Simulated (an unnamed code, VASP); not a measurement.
# WSO in VASP and in the unnamed code

```
W O S
1.0
     2.99207    0.00000    0.00000
    -1.49603    2.59121    0.00000
     0.00000    0.00000   30.21242
W O S
1 1 1
Direct
  0.33333 0.66667 0.30307
  0.66667 0.33333 0.34127
  0.66667 0.33333 0.24934
```

Alike in both runs: task single point; functional r2SCAN; k mesh 12 × 12 × 1; no spin polarisation.

|  | VASP | unnamed code |
| --- | --- | --- |
| version | VASP 6.6.1 | unnamed code |
| potentials or method | VASP PAW PBE potentials, release 64 (W_sv, O, S) | plane waves, PAW |
| plane-wave cutoff (eV) | 520 | 500 |
| occupations | gaussian, width 0.01 eV | fixed |
| valence electrons in the cell | 26 | 26 |

|  | VASP | unnamed code | unnamed code less VASP |
| --- | --- | --- | --- |
| gap on the k mesh at the Fermi level (eV) | 1.66 | 1.66 | +0.001 |
| rms of the force components (eV/Å) | 0.089 | 0.001 | -0.0881 |

VASP's potentials were made for PBE, not for r2SCAN. Atom by atom the forces differ by 0.089 eV/Å (rms over components).

Neither program's run includes spin-orbit coupling.

Cost of the runs:

|  | VASP | unnamed code |
| --- | --- | --- |
| wall time | not given | 8.1 s |
| run on | 1 core | 4 threads |
| processor | Intel Xeon Platinum 8259CL (Skylake/Cascade Lake) | Arm Neoverse V1 |
| launch command | `mpirun -np 1 vasp_std > vasp.out` | `dft run input.yaml --threads 4 --pin off --max-ram 5529MiB --backend cpu --events-out ev --progress --plain --runs-dir out` |

Each run was timed once on a host shared with other jobs, which can slow it. A run may also have computed things that aren't shown. The unnamed code was a development build.
